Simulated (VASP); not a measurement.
Set up this calculation in VASP 6.6.1, as the native input.

* Task: single point
* Functional: PBE
* Potentials or basis: VASP PAW PBE potentials, release 64 (Cs_sv, Br)
* Cutoff: 500 eV
* k mesh: 6 × 6 × 6
* Occupations: gaussian, width 0.02 eV
* Spin: no spin polarisation
* Dipole correction: no
* Further INCAR settings: ALGO = Normal; EDIFF = 1e-06; NBANDS = 15

The structure of CsBr lies in POSCAR:

```
CsBr
1.0
    4.4327716099      0.0000000000      0.0000000000
    0.0000000000      4.4327716099      0.0000000000
    0.0000000000      0.0000000000      4.4327716099
Cs Br
1 1
Direct
    0.0000000000      0.0000000000      0.0000000000
    0.5000000000      0.5000000000      0.5000000000
```

This cell differs from its parent crystal: volume scaled by 1.03.

One way to write it, as run:

INCAR

```
ALGO = Normal
EDIFF = 1E-6
ENCUT = 500
GGA = PE
GGA_COMPAT = F
ISIF = 2
ISMEAR = 0
LASPH = T
LCHARG = F
LREAL = F
LWAVE = F
NBANDS = 15
NELM = 120
PREC = Accurate
SIGMA = 0.02
```

KPOINTS

```
k-points
0
Gamma
  6 6 6
```

Potentials or basis: VASP PAW PBE potentials, release 64 (Cs_sv, Br).

The run is started by

```bash
$ cat potpaw_PBE.64/Cs_sv/POTCAR potpaw_PBE.64/Br/POTCAR > POTCAR
$ mpirun -np 1 vasp_std > vasp.out
```

Results of the run:

```
Pressure               : -0.3 GPa
Band gap on the k mesh : 4.14 eV, indirect (least direct gap 4.17 eV)
```

Caveat: spin-orbit coupling is left out, which moves the levels of the heavy elements.

Wall time 7.5 s on 1 thread of Intel(R) Xeon(R) 6975P-C (Granite Rapids), on a shared host, peak memory 0.18 GiB.
